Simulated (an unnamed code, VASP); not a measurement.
**CaMg in VASP and in the unnamed code**

```
CELL_PARAMETERS angstrom
3.78842 0.00000 0.00000
0.00000 3.78842 0.00000
0.00000 0.00000 3.78842
ATOMIC_POSITIONS crystal
Ca 0.00000 0.00000 0.00000
Mg 0.50000 0.50000 0.50000
```

Alike in both runs: task single point; functional LDA; k mesh 14 × 14 × 14; occupations gaussian, width 0.15 eV; no spin polarisation.

|  | VASP | unnamed code |
| --- | --- | --- |
| version | VASP 6.6.1 | unnamed code |
| potentials or method | VASP PAW LDA potentials, release 64 (Ca_sv, Mg) | scalar-relativistic, plane waves, PAW |
| plane-wave cutoff (eV) | 520 | 520 |
| valence electrons in the cell | 12 | 20 |

The unnamed code gave:

| Quantity | Value |
| --- | --- |
| gap on the k mesh at the Fermi level (eV) | none |
| pressure (GPa) | 1.8 |

Task: What did VASP give for the same quantities?

Result: gap on the k mesh at the Fermi level (eV): none; pressure (GPa): 1.7.

LDA's correlation is that of Perdew and Zunger in VASP and of Perdew and Wang (1992) in the unnamed code. A gap of «none» marks a metal or a gap that the smearing closes. VASP's potentials hold 12 valence electrons a cell and the unnamed code's 20, so a difference there can come from the potentials and not from the codes.

Run times:

- unnamed code: 3.3 s of wall time on 1 thread of an Intel Xeon Platinum 8488C (Sapphire Rapids), started by `dft run input.yaml --threads 1 --pin off --max-ram 2048MiB --backend cpu --events-out ev --progress --plain --runs-dir out`.

Each time is that of a single run on a host shared with other jobs, which can slow it. A run may also have computed things that aren't shown. The unnamed code was a development build. These times show the scale of the cost.
